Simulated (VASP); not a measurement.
# PaSb (F-43m) in VASP: further runs, part 2 of 2

VASP 6.6.1. Earlier steps stand in the parts before.

## Step 5: Single point, r2SCAN, collinear spin

This run uses another cell than the first one, of 43.15 Å³/atom.

Input file POSCAR:

```
PaSb
1.0
    0.0000000000      3.5074137305      3.5074137305
    3.5074137305      0.0000000000      3.5074137305
    3.5074137305      3.5074137305      0.0000000000
Pa Sb
1 1
Direct
    0.0000000000      0.0000000000      0.0000000000
    0.2500000000      0.2500000000      0.2500000000
```

Input file INCAR.step1:

```
SYSTEM = PaSb
PREC = Accurate
ENCUT = 520
ISMEAR = 0
SIGMA = 0.05
LREAL = .FALSE.
LASPH = .TRUE.
NELM = 150
ISPIN = 2
MAGMOM = 2 0
LMAXMIX = 6
NBANDS = 20
GGA = PE
ALGO = Normal
EDIFF = 1E-4
LWAVE = .TRUE.
LCHARG = .FALSE.
```

Input file INCAR.step2:

```
SYSTEM = PaSb
PREC = Accurate
ENCUT = 520
EDIFF = 1E-7
ISMEAR = 0
SIGMA = 0.05
LREAL = .FALSE.
LASPH = .TRUE.
NELM = 150
ALGO = Normal
ISIF = 2
LWAVE = .FALSE.
LCHARG = .FALSE.
ISPIN = 2
MAGMOM = 2 0
LORBIT = 11
LMAXMIX = 6
METAGGA = R2SCAN
LMIXTAU = .TRUE.
NBANDS = 20
ISTART = 1
```

Input file KPOINTS:

```
Automatic mesh
0
G
  8 8 8
  0 0 0
```

Potentials or basis: VASP PAW PBE potentials, release 64 (Pa, Sb).

Launch:

```sh
$ cat potpaw_PBE.64/Pa/POTCAR potpaw_PBE.64/Sb/POTCAR > POTCAR
$ cp INCAR.step1 INCAR
$ mpirun -np 1 vasp_std > vasp.out
$ cp INCAR.step2 INCAR
$ mpirun -np 1 vasp_std > vasp.out
```

OUTCAR:

```text
SYSTEM = PaSb
   PREC = Accurate
   ENCUT = 520
   EDIFF = 1E-7
   ISMEAR = 0
   LREAL = .FALSE.
   LASPH = .TRUE.
   NELM = 150
   ISIF = 2
   ISPIN = 2
   LORBIT = 11
   METAGGA = R2SCAN
   ISTART = 1

 ion  position               nearest neighbor table
   1  0.000  0.000  0.000-   2 3.04   2 3.04   2 3.04   2 3.04
   2  0.250  0.250  0.250-   1 3.04   1 3.04   1 3.04   1 3.04

  LATTYP: Found a face centered cubic cell.
 ALAT       =     7.0148274610

  Lattice vectors:

 A1 = (   0.0000000000,   3.5074137305,   3.5074137305)
 A2 = (   3.5074137305,   0.0000000000,   3.5074137305)
 A3 = (   3.5074137305,   3.5074137305,   0.0000000000)

Analysis of symmetry for initial positions (statically):
=====================================================================
 Subroutine PRICEL returns:
 Original cell was already a primitive cell.

 Routine SETGRP: Setting up the symmetry group for a
 face centered cubic supercell.

 Subroutine GETGRP returns: Found 24 space group operations
 (whereof 24 operations were pure point group operations)
 out of a pool of 48 trial point group operations.

The static configuration has the point symmetry T_d .

Analysis of symmetry for dynamics (positions and initial velocities):
=====================================================================
 Subroutine PRICEL returns:
 Original cell was already a primitive cell.

 Routine SETGRP: Setting up the symmetry group for a
 face centered cubic supercell.

 Subroutine GETGRP returns: Found 24 space group operations
 (whereof 24 operations were pure point group operations)
 out of a pool of 48 trial point group operations.

The dynamic configuration has the point symmetry T_d .

Analysis of structural, dynamic, and magnetic symmetry:
=====================================================================
 Subroutine PRICEL returns:
 Original cell was already a primitive cell.

 Routine SETGRP: Setting up the symmetry group for a
 face centered cubic supercell.

 Subroutine GETGRP returns: Found 24 space group operations
 (whereof 24 operations were pure point group operations)
 out of a pool of 48 trial point group operations.

The overall configuration has the point symmetry T_d .

 Subroutine INISYM returns: Found 24 space group operations
 (whereof 24 operations are pure point group operations),
 and found     1 'primitive' translations

----------------------------------------------------------------------------------------

                                     Primitive cell

  volume of cell :      86.2961

  direct lattice vectors                    reciprocal lattice vectors
     0.000000000  3.507413731  3.507413731    -0.142555181  0.142555181  0.142555181
     3.507413731  0.000000000  3.507413731     0.142555181 -0.142555181  0.142555181
     3.507413731  3.507413731  0.000000000     0.142555181  0.142555181 -0.142555181

  length of vectors
     4.960232067  4.960232067  4.960232067     0.246912817  0.246912817  0.246912817

  position of ions in fractional coordinates (direct lattice)
     0.000000000  0.000000000  0.000000000
[... 65 lines left out ...]
   ions per type =               1   1
   NGX,Y,Z   is equivalent  to a cutoff of  13.41, 13.41, 13.41 a.u.
   NGXF,Y,Z  is equivalent  to a cutoff of  26.81, 26.81, 26.81 a.u.
 SYSTEM =  PaSb
   PREC   = accura    normal or accurate (medium, high low for compatibility)
   ISTART =      1    job   : 0-new  1-cont  2-samecut
   ICHARG =      0    charge: 1-file 2-atom 10-const
   ISPIN  =      2    spin polarized calculation?
   LNONCOLLINEAR =      F non collinear calculations
   LSORBIT =      F    spin-orbit coupling
   LASPH  =      T    aspherical Exc in radial PAW
   ENCUT  =  520.0 eV  38.22 Ry    6.18 a.u.   9.22  9.22  9.22*2*pi/ulx,y,z
   NELM   =    150;   NELMIN=  2; NELMDL=  0     # of ELM steps
   EDIFF  = 0.1E-06   stopping-criterion for ELM
   LREAL  =      F    real-space projection
   EDIFFG = 0.1E-05   stopping-criterion for IOM
   NSW    =      0    number of steps for IOM
   IBRION =     -1    ionic relax: 0-MD 1-quasi-New 2-CG
   NFREE  =      0    steps in history (QN), initial steepest desc. (CG)
   ISIF   =      2    stress and relaxation
   ISYM   =      2    0-nonsym 1-usesym 2-fastsym
   POTIM  = 0.5000    time-step for ionic-motion
   TEBEG  =    0.0;   TEEND  =   0.0 temperature during run
   PSTRESS=    0.0 pullay stress
   NELECT =      18.0000    total number of electrons
   NUPDOWN=      -1.0000    fix difference up-down
   EMIN   =  10.00;   EMAX   =-10.00  energy-range for DOS
[... 5 lines left out ...]
     AMIX     =   0.40;   BMIX     =  1.00
     AMIX_MAG =   1.60;   BMIX_MAG =  1.00
  volume/ion in A,a.u.               =      43.15       291.18
  Fermi-wavevector in a.u.,A,eV,Ry     =   0.970887  1.834710 12.825144  0.942621
  Thomas-Fermi vector in A             =   2.101059
   LORBIT       =     11    0 simple, 1 ext, 2 COOP (PROOUT), +10 PAW based schemes
   METAGGA = R2SCAN    functional components
   LHFCALC =     F    Hartree Fock is set to
   AEXX    =    0.0000 exact exchange contribution
   IVDW    =     0    specifies the selected vdW correction
   LEPSILON=     F    determine dielectric tensor
   LRPA    =     F    only Hartree local field effects (RPA)
 spin polarized calculation
 Gauss-broadening in eV      SIGMA  =   0.05
  energy-cutoff  :      520.00
  volume of cell :       86.30
 maximum number of plane-waves:      2346
 NGX is ok and might be reduce to    40
   NGX = 19   NGY = 19   NGZ = 19

 number of electron      17.9999998 magnetization       1.9999700

 Free energy of the ion-electron system (eV)
  ---------------------------------------------------
  ext. energy  EPLUGINS =         0.00000000
  ---------------------------------------------------
  free energy    TOTEN  =      -102.07956160 eV

  energy without entropy =     -102.07347701  energy(sigma->0) =     -102.07651931

 E-fermi :   5.5513     XC(G=0):  -9.0009

 val. band max:        5.5491636527   @ k =  -0.2500   0.5000   0.2500
 cond. band min:       5.5565592090   @ k =  -0.2500   0.3750   0.1250
 fundamental gap:      0.0073955564
 Fermi energy:         5.5513183917

 spin component 1

 k-point     1 :       0.0000    0.0000    0.0000
  band No.  band energies     occupation
      1     -38.5654      1.00000
      2     -14.6130      1.00000
      3     -14.6127      1.00000
      4     -14.6127      1.00000
      5      -4.6517      1.00000
      6       2.5013      1.00000
[... 541 lines left out ...]
     19       9.0312      0.00000
     20       9.4987      0.00000

 [... further k-points ...]

 spin component 2

 k-point     1 :       0.0000    0.0000    0.0000
  band No.  band energies     occupation
      1     -37.7098      1.00000
      2     -14.0012      1.00000
      3     -14.0011      1.00000
      4     -14.0011      1.00000
      5      -4.6147      1.00000
      6       2.7943      1.00000
[... 541 lines left out ...]
     19       9.7919      0.00000
     20      10.0303      0.00000

 [... further k-points ...]

------------------------ aborting loop because EDIFF is reached ----------------------------------------

  FORCE on cell =-STRESS in cart. coord.  units (eV):
  Direction    XX          YY          ZZ          XY          YZ          ZX
  --------------------------------------------------------------------------------------
  -------------------------------------------------------------------------------------
  Total        0.1740036      0.1740036      0.1740036     -0.0000000      0.0000000      0.0000000
  in kB        3.2305594      3.2305594      3.2305594     -0.0000000      0.0000000      0.0000000
  external PRESSURE =       3.2305594 kB  Pullay stress =       0.0000000 kB

 VOLUME and BASIS-vectors are now :
 -----------------------------------------------------------------------------
  energy-cutoff  :      520.00
  volume of cell :       86.30
      direct lattice vectors                 reciprocal lattice vectors
     0.000000000  3.507413731  3.507413731    -0.142555181  0.142555181  0.142555181
     3.507413731  0.000000000  3.507413731     0.142555181 -0.142555181  0.142555181
     3.507413731  3.507413731  0.000000000     0.142555181  0.142555181 -0.142555181

 POSITION                                       TOTAL-FORCE (eV/Angst)
 -----------------------------------------------------------------------------------
      0.00000      0.00000      0.00000         0.000000     -0.000000     -0.000000
      1.75371      1.75371      1.75371        -0.000000      0.000000      0.000000
 -----------------------------------------------------------------------------------
    total drift:                               -0.000000     -0.000000      0.000000

  FREE ENERGIE OF THE ION-ELECTRON SYSTEM (eV)
  ---------------------------------------------------
  free  energy   TOTEN  =      -102.0795616028 eV

  energy  without entropy=     -102.0734770122  energy(sigma->0) =     -102.07651931

 total charge

# of ion       s       p       d       f       tot
--------------------------------------------------
    1        2.122   5.806   0.915   1.522  10.365
    2        1.106   1.500   0.018   0.000   2.624
--------------------------------------------------
tot          3.228   7.307   0.933   1.522  12.990

 magnetization (x)

# of ion       s       p       d       f       tot
--------------------------------------------------
    1        0.030   0.036   0.228   1.311   1.605
    2       -0.009  -0.056   0.013   0.000  -0.052
--------------------------------------------------
tot          0.021  -0.020   0.241   1.311   1.553
```

It took 4.1 min on 1 thread of Intel Xeon 6975P-C (Granite Rapids), shared host; peak memory 0.38 GiB.

Results:

| Item | Value |
| --- | --- |
| Free energy | -102.0796 eV |
| Pressure | 0.3 GPa |
| Band gap on the k mesh | zero (filled and empty bands overlap) |
| Net moment | 2.00 μB per cell |
| Site moments | Pa +1.60; Sb -0.05 μB |
| Valence electrons inside the program's atomic spheres | Pa 10.37; Sb 2.62 |

Caveat: the PAW data sets were made with another functional, which shifts forces and pressure a little; spin-orbit coupling is left out, which moves the levels of the heavy elements.

## Step 6: Summary

| level | cell | k mesh | gap on the mesh (eV) | pressure (GPa) | moment (μB) |
| --- | --- | --- | --- | --- | --- |
| r2SCAN | a = 5.007 Å, angles 60.0°, 2 atoms | 8 × 8 × 8 | none | -0.8 | 2.00 |
| PBE | a = 4.985 Å, angles 60.0°, 2 atoms | 6 × 6 × 6 | none | -0.6 | 2.00 |
| PBE | a = 4.979 Å, angles 60.0°, 2 atoms | 6 × 6 × 6 | none | -0.4 | 2.00 |
| r2SCAN | a = 4.960 Å, angles 60.0°, 2 atoms | 8 × 8 × 8 | none | 0.3 | 2.00 |

Alike in all rows: task single point; potentials or basis VASP PAW PBE potentials, release 64 (Pa, Sb); spin collinear; cutoff (eV) 520; smearing gaussian 0.05 eV.

Caveats: spin-orbit coupling is left out, which moves the levels of the heavy elements; the PAW data sets were made with another functional, which shifts forces and pressure a little (at least some runs).

Absolute energies hang on the potentials; compare differences alone.

The gap in the log of VASP goes by the Fermi energy; the results here count the filled bands.